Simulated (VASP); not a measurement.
# SiO2 (I4_1/amd) in VASP: relaxation of cell and atoms with PBE

Aim: the relaxation of cell and atoms of SiO2 with PBE.

Program: VASP 6.6.1. These are calculated values, not measurements. Logs are shortened: lines on timing, memory, paths and dates and some standing lists are left out, and cuts for length are marked.

### Step 1. The cell of the first run

Symmetry: I4_1/amd, No. 141, tetragonal system. The conventional cell has a = 3.527 Å, b = 3.527 Å, c = 8.520 Å, α = 90.00°, β = 90.00°, γ = 90.00°. Si (site symmetry -4m2) has 6 O at 1.77 to 1.80 Å within 2.4 Å. O (site symmetry 2mm) has 3 Si at 1.77 to 1.80 Å and 2 O at 2.26 Å within 2.4 Å.

### Step 2. Relaxation of cell and atoms, PBE

Input file INCAR:

```
PREC = Accurate
ENCUT = 600
EDIFF = 1E-7
ISMEAR = 0
SIGMA = 0.01
LREAL = F
LASPH = T
NELM = 120
ALGO = Normal
ISIF = 3
LWAVE = F
LCHARG = F
GGA = PE
IBRION = 2
NSW = 80
EDIFFG = -0.001
GGA_COMPAT = F
NELMIN = 4
```

Input file KPOINTS:

```
regular mesh
0
Gamma
  10 10 10
```

Input file POSCAR:

```
SiO2
1.0
   -1.7633636022      1.7633636022      4.2602399400
    1.7633636022     -1.7633636022      4.2602399400
    1.7633636022      1.7633636022     -4.2602399400
Si O
2 4
Direct
    0.0000000000      0.0000000000      0.0000000000
    0.7500000000      0.2500000000      0.5000000000
    0.7921739404      0.7921739404      0.0000000000
    0.9578260596      0.4578260596      0.5000000000
    0.5421739404      0.0421739404      0.5000000000
    0.2078260596      0.2078260596      0.0000000000
```

Potentials or basis: VASP PAW PBE potentials, release 64 (Si, O).

Started as:

```console
$ cat potpaw_PBE.64/Si/POTCAR potpaw_PBE.64/O/POTCAR > POTCAR
$ mpirun -np 1 vasp_std > vasp.out
```

OUTCAR:

```text
PREC = Accurate
   ENCUT = 600
   EDIFF = 1E-7
   ISMEAR = 0
   LREAL = F
   LASPH = T
   NELM = 120
   ISIF = 3
   GGA = PE
   IBRION = 2
   NSW = 80
   EDIFFG = -0.001
   NELMIN = 4

 ion  position               nearest neighbor table
   1  0.000  0.000  0.000-   3 1.77   6 1.77   4 1.80   5 1.80   5 1.80   4 1.80   2 2.77   2 2.77
                             2 2.77   2 2.77
   2  0.750  0.250  0.500-   4 1.77   5 1.77   3 1.80   6 1.80   3 1.80   6 1.80   1 2.77   1 2.77
                             1 2.77   1 2.77
   3  0.792  0.792  0.000-   1 1.77   2 1.80   2 1.80
   4  0.958  0.458  0.500-   2 1.77   1 1.80   1 1.80
   5  0.542  0.042  0.500-   2 1.77   1 1.80   1 1.80
   6  0.208  0.208  0.000-   1 1.77   2 1.80   2 1.80

  LATTYP: Found a body centered tetragonal cell.
 ALAT       =     3.5267272044
 C/A-ratio  =     2.4159736169

  Lattice vectors:

 A1 = (  -1.7633636022,   1.7633636022,   4.2602399400)
 A2 = (   1.7633636022,  -1.7633636022,   4.2602399400)
 A3 = (   1.7633636022,   1.7633636022,  -4.2602399400)

Analysis of symmetry for initial positions (statically):
=====================================================================
 Subroutine PRICEL returns:
 Original cell was already a primitive cell.

 Routine SETGRP: Setting up the symmetry group for a
 body centered tetragonal supercell.

 Subroutine GETGRP returns: Found 16 space group operations
 (whereof  8 operations were pure point group operations)
 out of a pool of 16 trial point group operations.

The static configuration has the point symmetry D_2d.
 The point group associated with its full space group is D_4h.

Analysis of symmetry for dynamics (positions and initial velocities):
=====================================================================
 Subroutine PRICEL returns:
 Original cell was already a primitive cell.

 Routine SETGRP: Setting up the symmetry group for a
 body centered tetragonal supercell.

 Subroutine GETGRP returns: Found 16 space group operations
 (whereof  8 operations were pure point group operations)
 out of a pool of 16 trial point group operations.

The dynamic configuration has the point symmetry D_2d.
 The point group associated with its full space group is D_4h.

 Subroutine INISYM returns: Found 16 space group operations
 (whereof  8 operations are pure point group operations),
 and found     1 'primitive' translations

----------------------------------------------------------------------------------------

                                     Primitive cell

  volume of cell :      52.9880

  direct lattice vectors                    reciprocal lattice vectors
    -1.763363602  1.763363602  4.260239940     0.000000000  0.283549008  0.117364282
     1.763363602 -1.763363602  4.260239940     0.283549008  0.000000000  0.117364282
     1.763363602  1.763363602 -4.260239940     0.283549008  0.283549008  0.000000000

  length of vectors
     4.936450824  4.936450824  4.936450824     0.306878501  0.306878501  0.400998853

  position of ions in fractional coordinates (direct lattice)
     0.000000000  0.000000000  0.000000000
     0.750000000  0.250000000  0.500000000
     0.792173940  0.792173940  0.000000000
     0.957826060  0.457826060  0.500000000
     0.542173940  0.042173940  0.500000000
     0.207826060  0.207826060  0.000000000

  ion indices of the primitive-cell ions
   primitive index   ion index
                 1           1
                 2           2
                 3           3
                 4           4
                 5           5
                 6           6

----------------------------------------------------------------------------------------

 KPOINTS: regular mesh

Automatic generation of k-mesh.
 Grid dimensions read from file:
 generate k-points for:   10   10   10

 Generating k-lattice:

  Cartesian coordinates                     Fractional coordinates (reciprocal lattice)
     0.000000000  0.028354901  0.011736428     0.100000000  0.000000000  0.000000000
     0.028354901  0.000000000  0.011736428     0.000000000  0.100000000  0.000000000
     0.028354901  0.028354901  0.000000000     0.000000000  0.000000000  0.100000000

  Length of vectors
     0.030687850  0.030687850  0.040099885

  Shift w.r.t. Gamma in fractional coordinates (k-lattice)
     0.000000000  0.000000000  0.000000000

 Subroutine IBZKPT returns following result:
 ===========================================

 Found    102 irreducible k-points:

 Following reciprocal coordinates:
            Coordinates               Weight
  0.000000  0.000000  0.000000      1.000000
  0.100000  0.000000 -0.000000      8.000000
  0.200000  0.000000 -0.000000      8.000000
  0.300000  0.000000  0.000000      8.000000
  0.400000  0.000000 -0.000000      8.000000
  0.500000  0.000000 -0.000000      4.000000
[... 16 lines left out ...]
  0.300000  0.300000  0.000000      8.000000
  0.400000  0.300000 -0.000000     16.000000
 [... further k-points ...]
   k-points           NKPTS =    102   k-points in BZ     NKDIM =    102   number of bands    NBANDS=     20
   number of dos      NEDOS =    301   number of ions     NIONS =      6
   total plane-waves  NPLWV =  64000
   dimension x,y,z NGX =    40 NGY =   40 NGZ =   40
   dimension x,y,z NGXF=    80 NGYF=   80 NGZF=   80
   ions per type =               2   4
   NGX,Y,Z   is equivalent  to a cutoff of  13.47, 13.47, 13.47 a.u.
   NGXF,Y,Z  is equivalent  to a cutoff of  26.94, 26.94, 26.94 a.u.
 SYSTEM =  unknown system
   PREC   = accura    normal or accurate (medium, high low for compatibility)
   ISTART =      0    job   : 0-new  1-cont  2-samecut
   ICHARG =      2    charge: 1-file 2-atom 10-const
   ISPIN  =      1    spin polarized calculation?
   LNONCOLLINEAR =      F non collinear calculations
   LSORBIT =      F    spin-orbit coupling
   LASPH  =      T    aspherical Exc in radial PAW
   ENCUT  =  600.0 eV  44.10 Ry    6.64 a.u.   9.86  9.86  9.86*2*pi/ulx,y,z
   NELM   =    120;   NELMIN=  4; NELMDL= -5     # of ELM steps
   EDIFF  = 0.1E-06   stopping-criterion for ELM
   LREAL  =      F    real-space projection
   EDIFFG = -.1E-02   stopping-criterion for IOM
   NSW    =     80    number of steps for IOM
   IBRION =      2    ionic relax: 0-MD 1-quasi-New 2-CG
   NFREE  =      1    steps in history (QN), initial steepest desc. (CG)
   ISIF   =      3    stress and relaxation
   ISYM   =      2    0-nonsym 1-usesym 2-fastsym
   POTIM  = 0.5000    time-step for ionic-motion
   TEBEG  =    0.0;   TEEND  =   0.0 temperature during run
   PSTRESS=    0.0 pullay stress
   NELECT =      32.0000    total number of electrons
   NUPDOWN=      -1.0000    fix difference up-down
   EMIN   =  10.00;   EMAX   =-10.00  energy-range for DOS
   EFERMI =   0.00;   METHOD = LEGACY
   ISMEAR =     0;   SIGMA  =   0.01  broadening in eV -4-tet -1-fermi 0-gaus
   EFERMI_NEDOS =   21; number of points for ismear=-14 and -15
   IALGO  =     38    algorithm
   IMIX   =      4    mixing-type and parameters
     AMIX     =   0.40;   BMIX     =  1.00
     AMIX_MAG =   1.60;   BMIX_MAG =  1.00
  volume/ion in A,a.u.               =       8.83        59.60
  Fermi-wavevector in a.u.,A,eV,Ry     =   1.383775  2.614956 26.052897  1.914834
  Thomas-Fermi vector in A             =   2.508342
   LORBIT       =      0    0 simple, 1 ext, 2 COOP (PROOUT), +10 PAW based schemes
   GGA     = PE    functional components
   LHFCALC =     F    Hartree Fock is set to
   AEXX    =    0.0000 exact exchange contribution
   IVDW    =     0    specifies the selected vdW correction
   LEPSILON=     F    determine dielectric tensor
   LRPA    =     F    only Hartree local field effects (RPA)
 conjugate gradient relaxation of ions
 non-spin polarized calculation
 Gauss-broadening in eV      SIGMA  =   0.01
  energy-cutoff  :      600.00
  volume of cell :       52.99
 maximum number of plane-waves:      1784
   NGX = 19   NGY = 19   NGZ = 19

--------------------------------------- Ionic step        1  -------------------------------------------

 number of electron      32.0000004 magnetization

 Free energy of the ion-electron system (eV)
  ---------------------------------------------------
  ext. energy  EPLUGINS =         0.00000000
  ---------------------------------------------------
  free energy    TOTEN  =       -46.05160723 eV

  energy without entropy =      -46.05160723  energy(sigma->0) =      -46.05160723

------------------------ aborting loop because EDIFF is reached ----------------------------------------

  FORCE on cell =-STRESS in cart. coord.  units (eV):
  Direction    XX          YY          ZZ          XY          YZ          ZX
  --------------------------------------------------------------------------------------
  -------------------------------------------------------------------------------------
  Total       -0.1224598     -0.1224598      0.0483208      0.0000000      0.0000000      0.0000000
  in kB       -3.7027657     -3.7027657      1.4610574      0.0000000      0.0000000      0.0000000
  external PRESSURE =      -1.9814913 kB  Pullay stress =       0.0000000 kB
[... 225 lines left out ...]
  energy  without entropy=      -46.0517384397  energy(sigma->0) =      -46.05173844

--------------------------------------- Ionic step        7  -------------------------------------------

 number of electron      32.0000004 magnetization

 Free energy of the ion-electron system (eV)
  ---------------------------------------------------
  ext. energy  EPLUGINS =         0.00000000
  ---------------------------------------------------
  free energy    TOTEN  =       -46.05174000 eV

  energy without entropy =      -46.05174000  energy(sigma->0) =      -46.05174000

 E-fermi :   5.7592     XC(G=0): -11.3776

 val. band max:        5.6947161286   @ k =  -0.4000   0.4000   0.0000
 cond. band min:      11.4877852498   @ k =   0.0000   0.0000   0.0000
 fundamental gap:      5.7930691212
 Fermi energy:         5.7592250020

 k-point     1 :       0.0000    0.0000    0.0000
  band No.  band energies     occupation
      1     -15.6203      2.00000
      2     -12.7595      2.00000
      3     -11.6920      2.00000
      4     -10.9130      2.00000
      5      -1.7707      2.00000
      6      -1.7707      2.00000
[... 12 lines left out ...]
     19      16.7803      0.00000
[... 513 lines left out ...]
      4     -11.8970      2.00000
      5      -3.7006      2.00000
      6      -2.5079      2.00000
[... 12 lines left out ...]
     19      15.6298      0.00000
     20      16.5842      0.00000

 [... further k-points ...]

------------------------ aborting loop because EDIFF is reached ----------------------------------------

  FORCE on cell =-STRESS in cart. coord.  units (eV):
  Direction    XX          YY          ZZ          XY          YZ          ZX
  --------------------------------------------------------------------------------------
  -------------------------------------------------------------------------------------
  Total       -0.0001221     -0.0001221      0.0050611      0.0000000     -0.0000000      0.0000000
  in kB       -0.0036959     -0.0036959      0.1531628      0.0000000     -0.0000000      0.0000000
  external PRESSURE =       0.0485903 kB  Pullay stress =       0.0000000 kB
[... 21 lines left out ...]
  FREE ENERGIE OF THE ION-ELECTRON SYSTEM (eV)
  ---------------------------------------------------
  free  energy   TOTEN  =       -46.0517399969 eV

  energy  without entropy=      -46.0517399969  energy(sigma->0) =      -46.05174000

 reached required accuracy - stopping structural energy minimisation
```

It took 13 min on 1 thread of Oxide Virtual Turin-like, shared host; peak memory 0.27 GiB.

Results:

```
Free energy                           : -46.0517 eV
Relaxed volume                        : 8.82 Å³/atom
Relaxed cell                          : a = 4.939 Å, b = 4.939 Å, c = 4.939 Å, α = 138.20°, β = 138.20°, γ = 60.59°
Space group after relaxing (to 0.1 Å) : I4_1/amd (No. 141)
Energy gained by relaxing             : 0.0 meV/atom
Ionic steps                           : 7
Pressure after relaxing               : 0.0 GPa
Band gap on the k mesh                : 5.79 eV (least direct gap 6.45 eV)
```

The path:
```
step  energy change (eV)  largest force (eV/Å)  pressure (GPa)  volume (Å³)
   1              0.0000                0.0050           -0.20        52.99
   2             -0.0001                0.0027            0.14        52.90
   3             -0.0001                0.0014            0.09        52.92
   4             -0.0001                0.0119           -0.06        52.94
   5             -0.0001                0.0083           -0.01        52.93
   6             -0.0001                0.0027            0.00        52.94
   7             -0.0001                0.0007            0.00        52.94
```

Final structure:
```
CELL_PARAMETERS angstrom
-1.76176 1.76176 4.26433
1.76176 -1.76176 4.26433
1.76176 1.76176 -4.26433
ATOMIC_POSITIONS crystal
Si 0.00000 0.00000 0.00000
Si 0.75000 0.25000 0.50000
O 0.79222 0.79222 0.00000
O 0.95778 0.45778 0.50000
O 0.54222 0.04222 0.50000
O 0.20778 0.20778 0.00000
```

Levels at points of the mesh, in eV from the valence-band top:
| k point | band 12 | band 13 | band 14 | band 15 | band 16 | band 17 | band 18 | band 19 | band 20 |
| --- | --- | --- | --- | --- | --- | --- | --- | --- | --- |
| (0.00, 0.00, 0.00) | -1.48 | -0.86 | -0.86 | -0.65 | -0.65 | 5.79 | 8.33 | 11.09 | 11.81 |
| (0.50, 0.00, 0.00) | -2.29 | -1.87 | -1.82 | -1.24 | -1.22 | 8.64 | 8.68 | 10.97 | 11.16 |
| (0.50, 0.50, 0.00) | -2.24 | -2.03 | -2.03 | -0.10 | -0.10 | 9.64 | 9.64 | 10.76 | 10.76 |
| (0.50, 0.50, 0.50) | -3.90 | -2.08 | -2.08 | -0.45 | -0.45 | 7.16 | 7.16 | 10.10 | 10.10 |
